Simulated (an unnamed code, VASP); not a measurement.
**One calculation of Cu, two programs**

```xyz
1
Lattice="0.0000 1.7882 1.7882 1.7882 0.0000 1.7882 1.7882 1.7882 0.0000" Properties=species:S:1:pos:R:3 pbc="T T T"
Cu    0.0000    0.0000    0.0000
```

Alike in both runs: functional r2SCAN; k mesh 38 × 38 × 38; occupations gaussian, width 0.1 eV; no spin polarisation.

The unnamed code relaxed the structure, and its values are those at the end. VASP's run is a single point on that final structure, the one shown.

|  | VASP | unnamed code |
| --- | --- | --- |
| version | VASP 6.6.1 | unnamed code |
| potentials or method | VASP PAW PBE potentials, release 64 (Cu) | scalar-relativistic, plane waves, PAW |
| plane-wave cutoff (eV) | 520 | 500 |
| valence electrons in the cell | 11 | 19 |

VASP gave:

| Quantity | Value |
| --- | --- |
| gap on the k mesh at the Fermi level (eV) | none |
| pressure (GPa) | 0.6 |

Question: Estimate the unnamed code's values.

Answer: gap on the k mesh at the Fermi level (eV): none; pressure (GPa): 0.0.

VASP's potentials were made for PBE, not for r2SCAN. A gap of «none» marks a metal or a gap that the smearing closes. The functional is the same, so the differences come from potentials, cutoffs and numerics. VASP's potentials hold 11 valence electrons a cell and the unnamed code's 19, so a difference there can come from the potentials and not from the codes.

Cost of the runs:

- unnamed code: 49 s of wall time on 8 threads of an Arm Neoverse N1, started by `dft run input.yaml --threads 8 --pin off --max-ram 24576MiB --backend cpu --events-out ev --progress --plain --runs-dir out`.

Each time is that of a single run on a host shared with other jobs, which can slow it. The unnamed code's time covers its whole relaxation, of 7 steps. The unnamed code was a development build. These times show the scale of the cost.
